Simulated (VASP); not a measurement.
# Cu64Si (a cell with a defect) in VASP: further runs, part 2 of 2

VASP 6.6.1. The steps go on from the part before.

**3. Single point, PBE**

INCAR reads:

```
ALGO = Normal
EDIFF = 1E-6
ENCUT = 520
GGA = PE
ISIF = 2
ISMEAR = 1
LASPH = T
LCHARG = T
LELF = T
LREAL = Auto
LUSENCCL = F
LVHAR = T
LWAVE = F
NBANDS = 392
NELM = 80
PREC = Accurate
SIGMA = 0.1
```

KPOINTS reads:

```
k-points
0
Gamma
  2 2 2
```

POSCAR reads:

```
Cu64Si
1.0
    0.0000000000      7.2607001300      7.2607001300
    7.2607001300      0.0000000000      7.2607001300
    7.2607001300      7.2607001300      0.0000000000
Cu Si
64 1
Direct
    0.0018688969     -0.0026813530     -0.0029143884
   -0.0020971118     -0.0014347790      0.2487289748
    0.0022754693      0.0004268872      0.4937662258
   -0.0001851061      0.0009019791      0.7468750813
   -0.0040023688      0.2456911824      0.0029468233
    0.0023974272      0.2438171207      0.2504667549
   -0.0002865426      0.2485838098      0.4986957780
   -0.0054193121      0.2505930513      0.7491955187
   -0.0234973208      0.4895486573      0.0224373679
   -0.0004915504      0.4969911903      0.2514309870
   -0.0052539699      0.4989990545      0.5008644394
    0.0133124214      0.4980860572      0.7485220988
    0.0053646342      0.7440721836     -0.0064018620
    0.0020313468      0.7468140679      0.2473265619
   -0.0041888522      0.7526933907      0.4957439277
   -0.0242435298      0.7724056771      0.7392603887
    0.2497535317     -0.0045777266      0.0043756800
    0.2501201630     -0.0017313069      0.2487450890
    0.2506065486      0.0006409850      0.4932900321
    0.2505418166     -0.0011365295      0.7484077159
    0.2504178616      0.2609963180     -0.0143674850
    0.2506245909      0.2434582021      0.2506584720
    0.2478833264      0.2479900654      0.4983441590
    0.2389981639      0.2252061056      0.7599764349
    0.2597215787      0.4884508982      0.0232171136
    0.2508736716      0.4976497356      0.2497332857
    0.2392085431      0.5092217601      0.4771853179
    0.1816954944      0.5690440902      0.8173025182
    0.2520836789      0.7486441945     -0.0008639663
    0.2496234478      0.7533956646      0.2465146567
    0.2500612155      0.7354835490      0.5115160292
    0.2612070415      0.7731294365      0.7377386346
    0.4980818565     -0.0043117054      0.0041887145
    0.5023680822     -0.0016640269      0.2487298701
    0.4989941652      0.0002673296      0.4999555050
    0.5006186642     -0.0047359069      0.7510599394
    0.5032155900      0.2452967989      0.0031281419
    0.4993643085      0.2488974159      0.2511883795
    0.4966003878      0.2513493833      0.5023397792
    0.5217167673      0.2267205601      0.7597037340
    0.5051953578      0.4975251608     -0.0033174487
    0.5005062783      0.5000191352      0.2465018480
    0.5205431201      0.5084442869      0.4784196342
    0.4874534737      0.4981170459      0.7488961674
    0.5002563713      0.7480558903     -0.0007604639
    0.4979607938      0.7531456887      0.2467972741
    0.5036559746      0.7523063757      0.4952990670
    0.5056594315      0.7455944197      0.7483486995
    0.7516346085     -0.0027883675     -0.0030734639
    0.7510035399     -0.0026029859      0.2479488848
    0.7477610840      0.0004998141      0.4995801968
    0.7492198965     -0.0006967648      0.7480800615
    0.7502235187      0.2462481535      0.0010419105
    0.7479481872      0.2490889952      0.2509939079
    0.7524506456      0.2480670552      0.4984374007
    0.7524305373      0.2505730119      0.7493246385
    0.7484820200      0.4977403605     -0.0034502871
    0.7489723309      0.4977991702      0.2499733452
    0.7521565968      0.4989427239      0.5009883944
    0.7502017577      0.4981779904      0.7488319174
    0.7475179257      0.7489895468     -0.0005553872
    0.7518066305      0.7468456764      0.2471497883
    0.7502199378      0.7504791415      0.4965899893
    0.7483026296      0.7457904752      0.7483287979
    0.3232856967      0.4218968481      0.6756102596
```

Potentials or basis: VASP PAW PBE potentials, release 64 (Cu, Si).

Command:

```
$ cat potpaw_PBE.64/Cu/POTCAR potpaw_PBE.64/Si/POTCAR > POTCAR
$ mpirun -np 1 vasp_std > vasp.out
```

OUTCAR:

```text
EDIFF = 1E-6
   ENCUT = 520
   GGA = PE
   ISIF = 2
   ISMEAR = 1
   LASPH = T
   LREAL = Auto
   NELM = 80
   PREC = Accurate

 ion  position               nearest neighbor table
   1  0.002  0.997  0.997-   5 2.55  20 2.55  29 2.56   4 2.56   2 2.57  53 2.57  49 2.57  14 2.57
                            17 2.57   8 2.57  50 2.58  13 2.60
   2  0.998  0.999  0.249-  15 2.53   5 2.53  50 2.55  17 2.55   3 2.55   6 2.55  30 2.55  54 2.57
                             1 2.57  14 2.57  51 2.57  18 2.59
   3  0.002  0.000  0.494-  16 2.44   6 2.50  18 2.53   2 2.55  19 2.55  55 2.55   7 2.56  15 2.57
                            51 2.58   4 2.59  52 2.60  31 2.64
   4  1.000  0.001  0.747-  16 2.52  32 2.52   7 2.55   8 2.55  56 2.55  49 2.56   1 2.56  20 2.57
                            52 2.58  13 2.59   3 2.59  19 2.59
   5  0.996  0.246  0.003-  24 2.50   9 2.51  53 2.53   2 2.53  54 2.55   1 2.55  57 2.57   6 2.57
                             8 2.59  17 2.59  12 2.61  21 2.61
   6  0.002  0.244  0.250-   9 2.44   3 2.50  18 2.53  22 2.55   2 2.55  55 2.56   7 2.56   5 2.57
                            54 2.58  10 2.59  58 2.61  21 2.64
   7  1.000  0.249  0.499-  55 2.54  23 2.54  10 2.54   4 2.55   8 2.56  59 2.56  56 2.56  11 2.56
[... 421 lines left out ...]
      2      -1.2366      2.00000
      3       0.2110      2.00000
      4       0.2548      2.00000
      5       0.2551      2.00000
      6       0.4190      2.00000
[... 2941 lines left out ...]
    365       9.4920     -0.00000
    366       9.6060     -0.00000
 [bands above 366 left out]

------------------------ aborting loop because EDIFF is reached ----------------------------------------

  FORCE on cell =-STRESS in cart. coord.  units (eV):
  Direction    XX          YY          ZZ          XY          YZ          ZX
  --------------------------------------------------------------------------------------
  -------------------------------------------------------------------------------------
  Total       26.1117301     26.0580028     26.0459674      0.0089912     -0.0025806      0.3499237
  in kB       54.6488129     54.5363679     54.5111794      0.0188176     -0.0054010      0.7323495
  external PRESSURE =      54.5654534 kB  Pullay stress =       0.0000000 kB

 VOLUME and BASIS-vectors are now :
 -----------------------------------------------------------------------------
  energy-cutoff  :      520.00
  volume of cell :      765.54
      direct lattice vectors                 reciprocal lattice vectors
     0.000000000  7.260700130  7.260700130    -0.068863882  0.068863882  0.068863882
     7.260700130  0.000000000  7.260700130     0.068863882 -0.068863882  0.068863882
     7.260700130  7.260700130  0.000000000     0.068863882  0.068863882 -0.068863882

 POSITION                                       TOTAL-FORCE (eV/Angst)
 -----------------------------------------------------------------------------------
     14.48077      7.25311      7.25480        -0.002016     -0.000046      0.001705
      9.05623      9.05142     14.49576         0.000424      0.000213     -0.002699
      3.58819      3.60161      0.01962        -0.002168      0.004539      0.001322
      5.42938     12.68219      7.26591         0.002091      0.001857     -0.001196
      1.80529      7.25304      9.01553         0.004889      0.000224     -0.007230
      3.58885      1.83597      1.78769        -0.002110      0.002142      0.001400
[... 57 lines left out ...]
     10.84835     10.86659     10.84816        -0.003385      0.001691     -0.000859
      7.96867      7.25268      5.41055        -0.038508     -0.002614      0.055055
 -----------------------------------------------------------------------------------
    total drift:                               -0.009649     -0.005827     -0.003469

  FREE ENERGIE OF THE ION-ELECTRON SYSTEM (eV)
  ---------------------------------------------------
  free  energy   TOTEN  =      -239.9572165557 eV

  energy  without entropy=     -239.9686814163  energy(sigma->0) =     -239.96103818
```

OSZICAR:

```text
N       E                     dE             d eps       ncg     rms          rms(c)
DAV:   1     0.863543025764E+04    0.86354E+04   -0.28053E+05  6272   0.323E+03
DAV:   2     0.148194490551E+04   -0.71535E+04   -0.70169E+04  6272   0.781E+02
DAV:   3    -0.138469449056E+03   -0.16204E+04   -0.15581E+04  6272   0.342E+02
[... 14 lines left out ...]
DAV:  18    -0.239957241014E+03   -0.25254E-04   -0.31159E-04  6832   0.134E-01    0.336E-02
DAV:  19    -0.239957223376E+03    0.17638E-04   -0.39003E-05  6800   0.572E-02    0.216E-02
DAV:  20    -0.239957217360E+03    0.60161E-05   -0.19533E-05  7136   0.396E-02    0.117E-02
DAV:  21    -0.239957216716E+03    0.64394E-06   -0.20258E-05  6024   0.264E-02    0.291E-03
DAV:  22    -0.239957216556E+03    0.16040E-06   -0.37290E-06  4424   0.164E-02
   1 F= -.23995722E+03 E0= -.23996104E+03  d E =0.114649E-01
```

It took 14 min on 1 × NVIDIA H100 80GB with 1 thread of Intel Xeon Platinum 8481C at 2.70GHz (Sapphire Rapids), shared host; peak memory 2.7 GiB.

Results:

```yaml
Free_energy: -239.9572 eV
Pressure: 5.5 GPa
Largest_force: 0.067 eV/Å
Band_gap_on_the_k_mesh: zero (bands 354 and 355 overlap by 0.41 eV)
```

Forces on the atoms (eV/Å):
```
Cu  -0.002  0.000  0.002
Cu   0.000  0.000 -0.003
Cu  -0.002  0.005  0.001
Cu   0.002  0.002 -0.001
Cu   0.005  0.000 -0.007
Cu  -0.002  0.002  0.001
Cu  -0.001  0.003  0.001
Cu   0.003  0.003  0.001
Cu  -0.001  0.000 -0.004
Cu  -0.001  0.000  0.001
Cu   0.004  0.003  0.000
Cu  -0.002  0.014  0.005
Cu   0.003  0.000 -0.005
Cu   0.002  0.001 -0.002
Cu   0.001  0.001 -0.002
Cu  -0.002  0.007  0.003
Cu   0.003 -0.002  0.001
Cu   0.002 -0.002  0.002
Cu  -0.002  0.007 -0.004
Cu  -0.007  0.000  0.008
Cu  -0.002 -0.013  0.005
Cu  -0.003 -0.002 -0.001
Cu   0.005  0.005  0.001
Cu   0.019 -0.001 -0.015
Cu  -0.002 -0.006  0.003
Cu   0.000 -0.001 -0.001
Cu  -0.011 -0.020  0.003
Cu   0.017 -0.001 -0.031
Cu   0.002 -0.002 -0.002
Cu   0.002 -0.001  0.002
Cu  -0.004  0.002 -0.002
Cu   0.000  0.000 -0.034
Cu   0.003 -0.003  0.000
Cu   0.000  0.002  0.000
Cu   0.000  0.000  0.007
Cu   0.005 -0.004  0.000
Cu   0.001 -0.001 -0.001
Cu   0.004  0.001 -0.001
Cu   0.009  0.000 -0.004
Cu  -0.012  0.023  0.003
Cu  -0.002 -0.004  0.001
Cu  -0.001 -0.003  0.002
Cu  -0.015  0.000  0.025
Cu  -0.004 -0.003 -0.002
Cu  -0.001 -0.003  0.001
Cu   0.002 -0.002  0.001
Cu   0.008  0.000 -0.004
Cu  -0.002 -0.007 -0.004
Cu   0.002 -0.001 -0.002
Cu  -0.003  0.000  0.001
Cu   0.004 -0.001  0.000
Cu   0.001  0.000 -0.001
Cu   0.000  0.000 -0.003
Cu   0.006  0.000 -0.004
Cu  -0.001  0.004  0.002
Cu   0.002  0.002  0.002
Cu  -0.002 -0.002  0.001
Cu   0.002  0.000 -0.002
Cu   0.002  0.002  0.001
Cu   0.002  0.001  0.003
Cu  -0.001  0.000  0.001
Cu   0.003  0.000 -0.004
Cu   0.000 -0.002  0.001
Cu  -0.003  0.002 -0.001
Si  -0.039 -0.003  0.055
```

Stress tensor (GPa, compression positive):
```
5.46 0.00 0.07
0.00 5.45 0.00
0.07 0.00 5.45
```

Levels at points of the mesh, in eV from the Fermi level:
| k point | band 352 | band 353 | band 354 | band 355 | band 356 | band 357 |
| --- | --- | --- | --- | --- | --- | --- |
| (0.00, 0.00, 0.00) | 0.32 | 0.32 | 0.38 | 0.58 | 0.69 | 0.69 |
| (0.50, 0.00, 0.00) | -0.15 | -0.14 | -0.13 | -0.03 | 0.00 | 0.06 |
| (0.00, 0.50, 0.00) | -0.15 | -0.14 | -0.13 | -0.03 | 0.00 | 0.06 |
| (0.00, 0.00, 0.50) | -0.15 | -0.14 | -0.13 | -0.03 | 0.00 | 0.06 |
| (0.50, 0.50, 0.50) | -0.15 | -0.14 | -0.13 | -0.03 | 0.00 | 0.06 |
| (0.50, 0.50, 0.00) | -0.34 | -0.05 | 0.01 | 0.09 | 0.10 | 0.15 |
| (0.00, 0.50, 0.50) | -0.36 | 0.00 | 0.00 | 0.13 | 0.13 | 0.15 |
| (0.50, 0.00, 0.50) | -0.34 | -0.05 | 0.01 | 0.09 | 0.10 | 0.15 |

Caveat: the k points lie up to 0.37 Å⁻¹ apart.
